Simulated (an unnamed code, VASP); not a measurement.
# BP in VASP and in the unnamed code

```
CELL_PARAMETERS angstrom
-0.01823 2.26451 2.26451
2.26451 -0.01823 2.26451
2.26451 2.26451 -0.01823
ATOMIC_POSITIONS crystal
B 0.99965 0.99965 0.99965
P 0.25035 0.25035 0.25035
```

Change from the starting cell: strained cell.

Alike in both runs: task relaxation of the atoms; functional PBEsol; k mesh 9 × 9 × 9; occupations gaussian, width 0.02 eV; no spin polarisation.

```csv
,VASP,unnamed code
version,VASP 6.6.1,unnamed code
potentials or method,"VASP PAW PBE potentials, release 64 (B, P)","scalar-relativistic, plane waves, PAW"
plane-wave cutoff (eV),450,600
valence electrons in the cell,8,8
```

```tsv
	VASP	unnamed code	unnamed code less VASP
gap on the k mesh at the Fermi level, each at its own relaxed structure (eV)	1.08	1.08	+0.004
```

VASP's potentials were made for PBE, not for PBEsol, and the unnamed code warns of the same on its side. The unnamed code's warnings: stress scf threshold loose.

Noted on VASP's run: the relaxation stopped at its first step, so nothing moved.

Cost of the runs:

|  | VASP | unnamed code |
| --- | --- | --- |
| wall time | not given | 1.4 s |
| run on | 1 core | 4 threads |
| processor | Intel Xeon 8259CL | AMD EPYC 7R13 (Zen 3) |
| launch command | `mpirun -np 1 vasp_std > vasp.out` | `dft run input.yaml --threads 4 --pin off --max-ram 10240MiB --backend cpu --events-out ev --progress --plain --runs-dir out` |

Each run was timed once on a host shared with other jobs, which can slow it. The unnamed code's time covers its whole relaxation, of 2 steps. The unnamed code was a development build. These times show the scale of the cost.
